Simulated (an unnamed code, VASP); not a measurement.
**One calculation of Re, two programs**

```
Re
1.0
    -1.55660    1.55660    1.55660
     1.55660   -1.55660    1.55660
     1.55660    1.55660   -1.55660
Re
1
Direct
  0.00000 0.00000 0.00000
```

Alike in both runs: functional PBE; k mesh 24 × 24 × 24; occupations gaussian, width 0.1 eV; no spin polarisation.

The unnamed code relaxed the structure, and its values are those at the end. VASP's run is a single point on that final structure, the one shown.

|  | VASP | unnamed code |
| --- | --- | --- |
| version | VASP 6.6.1 | unnamed code |
| potentials or method | VASP PAW PBE potentials, release 64 (Re) | scalar-relativistic, plane waves, PAW |
| plane-wave cutoff (eV) | 520 | 420 |
| valence electrons in the cell | 7 | 15 |

```csv
,VASP,unnamed code,unnamed code less VASP
gap on the k mesh at the Fermi level (eV),none,none,-
pressure (GPa),-0.5,0.0,+0.51
```

A gap of «none» marks a metal or a gap that the smearing closes. VASP's potentials hold 7 valence electrons a cell and the unnamed code's 15, so a difference there can come from the potentials and not from the codes.

Spin-orbit coupling is off throughout.
